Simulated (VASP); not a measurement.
Crystal: ZrH4.

```xyz
10
Lattice="2.2959 -4.2062 0.0000 2.2959 4.2062 0.0000 0.0000 0.0000 4.5573" Properties=species:S:1:pos:R:3 pbc="T T T"
Zr    2.2959    0.0000    2.2786
Zr    0.0000    0.0000    0.0000
H     0.8132    1.0735    3.0777
H     3.7785    1.0735    1.4796
H     3.1091    1.0735    3.7582
H     1.4827    1.0735    0.7990
H     1.4827   -1.0735    3.7582
H     3.1091   -1.0735    0.7990
H     3.7785   -1.0735    3.0777
H     0.8132   -1.0735    1.4796
```

The cell was generated, and may not be a known phase.

| Property | Result |
| --- | --- |
| Program | VASP 6.6.1 |
| Task | relaxation of cell and atoms |
| Functional | PBE |
| Potentials or basis | VASP PAW PBE potentials, release 64 (Zr_sv, H) |
| Cutoff | 500 eV |
| k mesh | 3 × 3 × 3 |
| Occupations | gaussian, width 0.15 eV |
| Spin | no spin polarisation |

At the start: pressure 4.9 GPa; volume 8.80 Å³/atom.

Question: Where does the relaxation end?

Answer: Over 7 steps the energy falls by 35.3 meV/atom and the volume is 9.29 Å³/atom (+5.6 %); space group Ccce (No. 68, to 0.1 Å) before and after.

The path:
```csv
step,energy change (eV),largest force (eV/Å),pressure (GPa),volume (Å³)
1,0.0000,0.3290,4.91,88.02
2,-0.1845,0.3651,0.69,91.48
3,-0.2349,0.3887,-2.86,94.86
4,-0.3187,0.2129,-1.55,94.01
5,-0.3454,0.0908,-0.11,93.09
6,-0.3457,0.0905,-0.23,93.17
7,-0.3526,0.0767,0.25,92.92
```

Final structure:
```
Zr H
1.0
     2.40027   -4.05776    0.00000
     2.40027    4.05776    0.00000
     0.00000    0.00000    4.76999
Zr H
2 8
Direct
  0.50000 0.50000 0.50000
  0.00000 0.00000 0.00000
  0.05988 0.29252 0.67689
  0.70748 0.94012 0.32311
  0.55988 0.79252 0.82311
  0.20748 0.44011 0.17689
  0.44011 0.20748 0.82311
  0.79252 0.55988 0.17689
  0.94012 0.70748 0.67689
  0.29252 0.05988 0.32311
```

Caveat: the k points lie up to 0.51 Å⁻¹ apart in the final cell; the relaxation stopped at a loose force limit of 0.08 eV/Å, so its end isn't a converged minimum.

The PBE cell relaxation behind this (10 atoms in its input) took 2.3 min on one MPI rank of Intel Xeon 8481C. The command was `mpirun -np 1 vasp_std > vasp.out`. The host was shared, so the time is rough.
